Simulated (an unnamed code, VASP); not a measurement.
## CsCl: VASP beside the unnamed code

File INCAR:

```
SYSTEM = CsCl
PREC = Accurate
ENCUT = 500
EDIFF = 1E-6
ISMEAR = -1
SIGMA = 0.02
LREAL = .False.
LASPH = .True.
NELM = 120
ALGO = Normal
ISIF = 2
LWAVE = .False.
LCHARG = .False.
GGA = PE
NBANDS = 15
GGA_COMPAT = .False.
```

Contents of KPOINTS:

```
regular mesh
0
Gamma
  6 6 6
  0 0 0
```

File POSCAR:

```
CsCl
1.0
    0.0000000000      3.9056403010      3.9056403010
    4.0606942210      0.0000000000      3.9056403010
    4.0606942210      3.9056403010      0.0000000000
Cs Cl
1 1
Direct
    0.0000000000      0.0000000000      0.0000000000
    0.2500000000      0.2500000000      0.2500000000
```

Input for the unnamed code:

```yaml
crystal:
  lattice:
    - [0.0, 3.905640301, 3.905640301]
    - [4.060694221, 0.0, 3.905640301]
    - [4.060694221, 3.905640301, 0.0]
  atoms:
    - { symbol: Cs, position: [0.0, 0.0, 0.0] }
    - { symbol: Cl, position: [0.25, 0.25, 0.25] }
kpoints:
  mp_grid: { grid: [6, 6, 6] }
  band_path:
    path:
      - [0.0, 0.0, 0.0]
      - [-0.5, -0.5, 0.0]
      - [-0.375, -0.375, 0.25]
      - [-0.375, 0.0, 0.375]
      - [0.0, 0.0, 0.5]
      - [-0.5, -0.25, 0.25]
    npoints: 1
hamiltonian:
  xc: pbe
scf:
  occupations: { method: fermi_dirac, width: 0.02 }
  n_extra_bands: 4
output:
  forces: true
  stress: true
  eigenvalues: true
```

Change from the starting cell: uniaxial_x strain +4.0%.

Alike in both runs: task single point; functional PBE; k mesh 6 × 6 × 6; occupations fermi-dirac, width 0.02 eV; no spin polarisation.

|  | VASP | unnamed code |
| --- | --- | --- |
| version | VASP 6.6.1 | unnamed code |
| potentials or method | VASP PAW PBE potentials, release 64 (Cs_sv, Cl) | plane waves, PAW |
| plane-wave cutoff (eV) | 500 | 420 |
| valence electrons in the cell | 16 | 16 |

```csv
,VASP,unnamed code,unnamed code less VASP
gap on the k mesh at the Fermi level (eV),4.27,4.27,+0.002
pressure (GPa),-0.3,-0.3,0.00
```

Neither program's run includes spin-orbit coupling.

Run times:

- unnamed code: 3.2 s of wall time on 4 threads (processor not recorded), started by `dft run input.yaml --threads 4 --pin off --max-ram 3686MiB --backend cpu --events-out ev --progress --plain --runs-dir out`.

Each run was timed once on a shared host, so it is rough. A time includes anything else that the run computed. The unnamed code was a development build.
